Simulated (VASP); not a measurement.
# TePtS in VASP: a series of runs

TePtS is run at these levels: PBE, LDA, r2SCAN; tasks: single point.

All numbers are computed with VASP 6.6.1; they aren't measurements. Logs are shortened: lines on timing, memory, paths and dates and some standing lists are left out, and cuts for length are marked.

## Step 1: The cell of the first run

The cell holds a slab with vacuum, 3 atoms: a = 3.773 Å, b = 3.773 Å, c = 30.106 Å, α = 90.00°, β = 90.00°, γ = 120.00°.

## Step 2: Single point, PBE

The input, INCAR:

```
  PREC = Accurate
  ENCUT = 520
  EDIFF = 1E-7
  ISMEAR = 0
  SIGMA = 0.01
  LREAL = F
  LASPH = T
  NELM = 60
  ALGO = Normal
  ISIF = 2
  LWAVE = F
  LCHARG = T
  LDIPOL = T
  IDIPOL = 3
  DIPOL = 0.5 0.5 0.299
  GGA = PE
  LELF = T
  LVHAR = T
  LVACPOTAV = T
  NBANDS = 18
```

The input, KPOINTS:

```
Automatic mesh
0
Gamma
  6 6 1
```

The input, POSCAR:

```
TePtS
1.0
    3.7733859960      0.0000000000      0.0000000000
   -1.8866929980      3.2678481309      0.0000000000
    0.0000000000      0.0000000000     30.1057745008
Pt S Te
1 1 1
Direct
    0.0000000000      0.0000000000      0.3015164514
    0.3333333333      0.6666666667      0.3415033736
    0.6666666667      0.3333333333      0.2538180888
```

Potentials or basis: VASP PAW PBE potentials, release 64 (Pt, S, Te).

Run with:

```console
> cat potpaw_PBE.64/Pt/POTCAR potpaw_PBE.64/S/POTCAR potpaw_PBE.64/Te/POTCAR > POTCAR
> mpirun -np 1 vasp_std > vasp.out
```

OUTCAR:

```text
PREC = Accurate
   ENCUT = 520
   EDIFF = 1E-7
   ISMEAR = 0
   LREAL = F
   LASPH = T
   NELM = 60
   ISIF = 2
   GGA = PE

 ion  position               nearest neighbor table
   1  0.000  0.000  0.302-   2 2.49   2 2.49   2 2.49   3 2.61   3 2.61   3 2.61
   2  0.333  0.667  0.342-   1 2.49   1 2.49   1 2.49
   3  0.667  0.333  0.254-   1 2.61   1 2.61   1 2.61

  LATTYP: Found a hexagonal cell.
 ALAT       =     3.7733859960
 C/A-ratio  =     7.9784507953

  Lattice vectors:

 A1 = (   3.7733859960,   0.0000000000,   0.0000000000)
 A2 = (  -1.8866929980,   3.2678481309,   0.0000000000)
 A3 = (   0.0000000000,   0.0000000000,  30.1057745008)

Analysis of symmetry for initial positions (statically):
=====================================================================
 Subroutine PRICEL returns:
 Original cell was already a primitive cell.

 Routine SETGRP: Setting up the symmetry group for a
 hexagonal supercell.

 Subroutine GETGRP returns: Found  6 space group operations
 (whereof  6 operations were pure point group operations)
 out of a pool of 24 trial point group operations.

The static configuration has the point symmetry C_3v.

Analysis of symmetry for dynamics (positions and initial velocities):
=====================================================================
 Subroutine PRICEL returns:
 Original cell was already a primitive cell.

 Routine SETGRP: Setting up the symmetry group for a
 hexagonal supercell.

 Subroutine GETGRP returns: Found  6 space group operations
 (whereof  6 operations were pure point group operations)
 out of a pool of 24 trial point group operations.

The dynamic configuration has the point symmetry C_3v.

 Subroutine INISYM returns: Found  6 space group operations
 (whereof  6 operations are pure point group operations),
 and found     1 'primitive' translations

----------------------------------------------------------------------------------------

                                     Primitive cell

  volume of cell :     371.2299

  direct lattice vectors                    reciprocal lattice vectors
     3.773385996  0.000000000  0.000000000     0.265013969  0.153005886  0.000000000
    -1.886692998  3.267848131  0.000000000     0.000000000  0.306011773  0.000000000
     0.000000000  0.000000000 30.105774501     0.000000000  0.000000000  0.033216219

  length of vectors
     3.773385996  3.773385996 30.105774501     0.306011773  0.306011773  0.033216219

  position of ions in fractional coordinates (direct lattice)
     0.000000000  0.000000000  0.301516451
     0.333333333  0.666666667  0.341503374
     0.666666667  0.333333333  0.253818089

  ion indices of the primitive-cell ions
   primitive index   ion index
                 1           1
                 2           2
                 3           3

----------------------------------------------------------------------------------------

 KPOINTS: Automatic mesh

Automatic generation of k-mesh.
 Grid dimensions read from file:
 generate k-points for:    6    6    1

 Generating k-lattice:

  Cartesian coordinates                     Fractional coordinates (reciprocal lattice)
     0.044168995  0.025500981  0.000000000     0.166666667  0.000000000  0.000000000
     0.000000000  0.051001962  0.000000000     0.000000000  0.166666667  0.000000000
     0.000000000  0.000000000  0.033216219     0.000000000  0.000000000  1.000000000

  Length of vectors
     0.051001962  0.051001962  0.033216219

  Shift w.r.t. Gamma in fractional coordinates (k-lattice)
     0.000000000  0.000000000  0.000000000

 Subroutine IBZKPT returns following result:
 ===========================================

 Found      7 irreducible k-points:

 Following reciprocal coordinates:
            Coordinates               Weight
  0.000000  0.000000  0.000000      1.000000
  0.166667 -0.000000  0.000000      6.000000
  0.333333  0.000000  0.000000      6.000000
  0.500000 -0.000000  0.000000      3.000000
  0.166667  0.166667  0.000000      6.000000
  0.333333  0.166667  0.000000     12.000000
  0.333333  0.333333  0.000000      2.000000
   k-points           NKPTS =      7   k-points in BZ     NKDIM =      7   number of bands    NBANDS=     18
   number of dos      NEDOS =    301   number of ions     NIONS =      3
   total plane-waves  NPLWV = 175616
   dimension x,y,z NGX =    28 NGY =   28 NGZ =  224
   dimension x,y,z NGXF=    56 NGYF=   56 NGZF=  448
   ions per type =               1   1   1
   NGX,Y,Z   is equivalent  to a cutoff of  12.34, 12.34, 12.37 a.u.
   NGXF,Y,Z  is equivalent  to a cutoff of  24.67, 24.67, 24.74 a.u.
 SYSTEM =  unknown system
   PREC   = accura    normal or accurate (medium, high low for compatibility)
   ISTART =      0    job   : 0-new  1-cont  2-samecut
   ICHARG =      2    charge: 1-file 2-atom 10-const
   ISPIN  =      1    spin polarized calculation?
   LNONCOLLINEAR =      F non collinear calculations
   LSORBIT =      F    spin-orbit coupling
   LASPH  =      T    aspherical Exc in radial PAW
   ENCUT  =  520.0 eV  38.22 Ry    6.18 a.u.   7.02  7.02 55.98*2*pi/ulx,y,z
   NELM   =     60;   NELMIN=  2; NELMDL= -5     # of ELM steps
   EDIFF  = 0.1E-06   stopping-criterion for ELM
   LREAL  =      F    real-space projection
   EDIFFG = 0.1E-05   stopping-criterion for IOM
   NSW    =      0    number of steps for IOM
   IBRION =     -1    ionic relax: 0-MD 1-quasi-New 2-CG
   NFREE  =      0    steps in history (QN), initial steepest desc. (CG)
   ISIF   =      2    stress and relaxation
   ISYM   =      2    0-nonsym 1-usesym 2-fastsym
   POTIM  = 0.5000    time-step for ionic-motion
   TEBEG  =    0.0;   TEEND  =   0.0 temperature during run
   PSTRESS=    0.0 pullay stress
   NELECT =      22.0000    total number of electrons
   NUPDOWN=      -1.0000    fix difference up-down
   EMIN   =  10.00;   EMAX   =-10.00  energy-range for DOS
   EFERMI =   0.00;   METHOD = LEGACY
   ISMEAR =     0;   SIGMA  =   0.01  broadening in eV -4-tet -1-fermi 0-gaus
   EFERMI_NEDOS =   21; number of points for ismear=-14 and -15
   IALGO  =     38    algorithm
   IMIX   =      4    mixing-type and parameters
     AMIX     =   0.40;   BMIX     =  1.00
     AMIX_MAG =   1.60;   BMIX_MAG =  1.00
  volume/ion in A,a.u.               =     123.74       835.06
  Fermi-wavevector in a.u.,A,eV,Ry     =   0.638266  1.206147  5.542782  0.407383
  Thomas-Fermi vector in A             =   1.703549
   LORBIT       =      0    0 simple, 1 ext, 2 COOP (PROOUT), +10 PAW based schemes
   GGA     = PE    functional components
   LHFCALC =     F    Hartree Fock is set to
   AEXX    =    0.0000 exact exchange contribution
   IVDW    =     0    specifies the selected vdW correction
   LEPSILON=     F    determine dielectric tensor
   LRPA    =     F    only Hartree local field effects (RPA)
 non-spin polarized calculation
 Gauss-broadening in eV      SIGMA  =   0.01
  energy-cutoff  :      520.00
  volume of cell :      371.23
 maximum number of plane-waves:     10031
 NGX is ok and might be reduce to    28
   NGX = 13   NGY = 13   NGZ =111

 number of electron      21.9999997 magnetization

 dipolmoment           0.000000      0.000000      0.102248 electrons x Angstroem

 Free energy of the ion-electron system (eV)
  ---------------------------------------------------
  ext. energy  EPLUGINS =         0.00000000
  ---------------------------------------------------
  free energy    TOTEN  =       -14.19087906 eV

  energy without entropy =      -14.19087906  energy(sigma->0) =      -14.19087906

 E-fermi :  -3.3244     XC(G=0):  -2.2730

 val. band max:       -3.3762791431   @ k =   0.1667  -0.0000   0.0000
 cond. band min:      -2.4138801610   @ k =   0.3333   0.3333   0.0000
 fundamental gap:      0.9623989820
 Fermi energy:        -3.3244208756

 k-point     1 :       0.0000    0.0000    0.0000
  band No.  band energies     occupation
      1     -16.7689      2.00000
      2     -14.7215      2.00000
      3      -8.5420      2.00000
      4      -8.5420      2.00000
      5      -8.4604      2.00000
      6      -6.4330      2.00000
      7      -6.4330      2.00000
      8      -5.0403      2.00000
      9      -3.8229      2.00000
     10      -3.3834      2.00000
     11      -3.3834      2.00000
     12      -0.4119      0.00000
     13      -0.4119      0.00000
     14       0.5912      0.00000
     15       1.5521      0.00000
     16       1.9095      0.00000
     17       2.2622      0.00000
     18       2.5942      0.00000

 k-point     2 :       0.1667   -0.0000    0.0000
  band No.  band energies     occupation
      1     -16.4704      2.00000
      2     -14.7134      2.00000
      3      -8.6386      2.00000
      4      -8.3790      2.00000
      5      -8.1112      2.00000
      6      -6.8364      2.00000
      7      -6.5772      2.00000
      8      -5.4566      2.00000
      9      -4.0079      2.00000
     10      -3.5207      2.00000
     11      -3.3763      2.00000
     12      -1.8307      0.00000
     13      -0.7884      0.00000
     14       1.1653      0.00000
     15       2.0405      0.00000
     16       2.3371      0.00000
     17       2.7249      0.00000
     18       2.8807      0.00000

 k-point     3 :       0.3333    0.0000    0.0000
  band No.  band energies     occupation
      1     -15.7880      2.00000
      2     -14.6403      2.00000
      3      -8.7988      2.00000
      4      -8.1285      2.00000
      5      -8.0763      2.00000
      6      -7.2431      2.00000
      7      -6.5102      2.00000
      8      -5.8219      2.00000
      9      -4.9359      2.00000
     10      -4.3493      2.00000
     11      -4.0096      2.00000
     12      -1.8192      0.00000
     13      -0.9050      0.00000
     14       1.1185      0.00000
     15       2.3160      0.00000
     16       3.0223      0.00000
     17       3.2563      0.00000
     18       3.8892      0.00000

 k-point     4 :       0.5000   -0.0000    0.0000
  band No.  band energies     occupation
      1     -15.4418      2.00000
      2     -14.4731      2.00000
      3      -9.6084      2.00000
      4      -8.0871      2.00000
      5      -7.5856      2.00000
      6      -7.0487      2.00000
      7      -5.9729      2.00000
      8      -5.9041      2.00000
      9      -5.5602      2.00000
     10      -5.2342      2.00000
     11      -4.7270      2.00000
     12      -1.1926      0.00000
     13      -0.8280      0.00000
     14       0.6662      0.00000
     15       2.3244      0.00000
     16       3.6286      0.00000
     17       4.1566      0.00000
     18       4.8855      0.00000

 k-point     5 :       0.1667    0.1667    0.0000
  band No.  band energies     occupation
      1     -15.9712      2.00000
      2     -14.6730      2.00000
      3      -8.5144      2.00000
      4      -8.2857      2.00000
      5      -7.8476      2.00000
      6      -7.2817      2.00000
      7      -6.9463      2.00000
      8      -5.8124      2.00000
      9      -4.4474      2.00000
     10      -4.3099      2.00000
     11      -3.4168      2.00000
     12      -1.9050      0.00000
     13      -1.6375      0.00000
     14       1.9468      0.00000
     15       2.4414      0.00000
     16       2.8528      0.00000
     17       3.3066      0.00000
     18       3.5338      0.00000

 k-point     6 :       0.3333    0.1667    0.0000
  band No.  band energies     occupation
      1     -15.4597      2.00000
      2     -14.4723      2.00000
      3      -9.1495      2.00000
      4      -8.2422      2.00000
      5      -7.6850      2.00000
      6      -7.1999      2.00000
      7      -6.7238      2.00000
      8      -5.9110      2.00000
      9      -5.4965      2.00000
     10      -4.9740      2.00000
     11      -4.0801      2.00000
     12      -1.9869      0.00000
     13      -1.1757      0.00000
     14       1.5082      0.00000
     15       3.1882      0.00000
     16       3.9845      0.00000
     17       4.2224      0.00000
     18       4.4229      0.00000

 k-point     7 :       0.3333    0.3333    0.0000
  band No.  band energies     occupation
      1     -15.3425      2.00000
      2     -14.2977      2.00000
      3      -8.8306      2.00000
      4      -8.6169      2.00000
      5      -8.0853      2.00000
      6      -6.9433      2.00000
      7      -6.7505      2.00000
      8      -6.3857      2.00000
      9      -5.4565      2.00000
     10      -4.7493      2.00000
     11      -4.3673      2.00000
     12      -2.4139      0.00000
     13      -1.2227      0.00000
     14       1.8108      0.00000
     15       3.6059      0.00000
     16       4.5602      0.00000
     17       4.7770      0.00000
     18       5.5055      0.00000

------------------------ aborting loop because EDIFF is reached ----------------------------------------

  FORCE on cell =-STRESS in cart. coord.  units (eV):
  Direction    XX          YY          ZZ          XY          YZ          ZX
  --------------------------------------------------------------------------------------
  -------------------------------------------------------------------------------------
  Total        0.8988023      0.8988023      0.2757566      0.0000000      0.0000000      0.0000000
  in kB        3.8791079      3.8791079      1.1901276      0.0000000      0.0000000      0.0000000
  external PRESSURE =       2.9827811 kB  Pullay stress =       0.0000000 kB

 VOLUME and BASIS-vectors are now :
 -----------------------------------------------------------------------------
  energy-cutoff  :      520.00
  volume of cell :      371.23
      direct lattice vectors                 reciprocal lattice vectors
     3.773385996  0.000000000  0.000000000     0.265013969  0.153005886  0.000000000
    -1.886692998  3.267848131  0.000000000     0.000000000  0.306011773  0.000000000
     0.000000000  0.000000000 30.105774501     0.000000000  0.000000000  0.033216219

 POSITION                                       TOTAL-FORCE (eV/Angst)
 -----------------------------------------------------------------------------------
      0.00000      0.00000      9.07739         0.000000      0.000000      0.197810
     -0.00000      2.17857     10.28122         0.000000      0.000000      0.004283
      1.88669      1.08928      7.64139        -0.000000     -0.000000     -0.202093
 -----------------------------------------------------------------------------------
    total drift:                               -0.000000      0.000000     -0.000179

  FREE ENERGIE OF THE ION-ELECTRON SYSTEM (eV)
  ---------------------------------------------------
  free  energy   TOTEN  =       -14.1908790551 eV

  energy  without entropy=      -14.1908790551  energy(sigma->0) =      -14.19087906

 vacuum level on the upper side and lower side of the slab         2.942         1.442
```

Run time: 2.2 min. Hardware: 1 thread of Intel Xeon 8259CL, shared host; peak memory 0.46 GiB.

What came out:

- Free energy: -14.1909 eV
- Largest force: 0.202 eV/Å
- Band gap on the k mesh: 0.96 eV (least direct gap 1.51 eV)

Forces in eV/Å, atoms in the order of the input:
```
Pt   0.000  0.000  0.198
S    0.000  0.000  0.004
Te   0.000  0.000 -0.202
```

Caveat: spin-orbit coupling is left out, which moves the levels of the heavy elements.

(Part 1 of 3 ends here.)
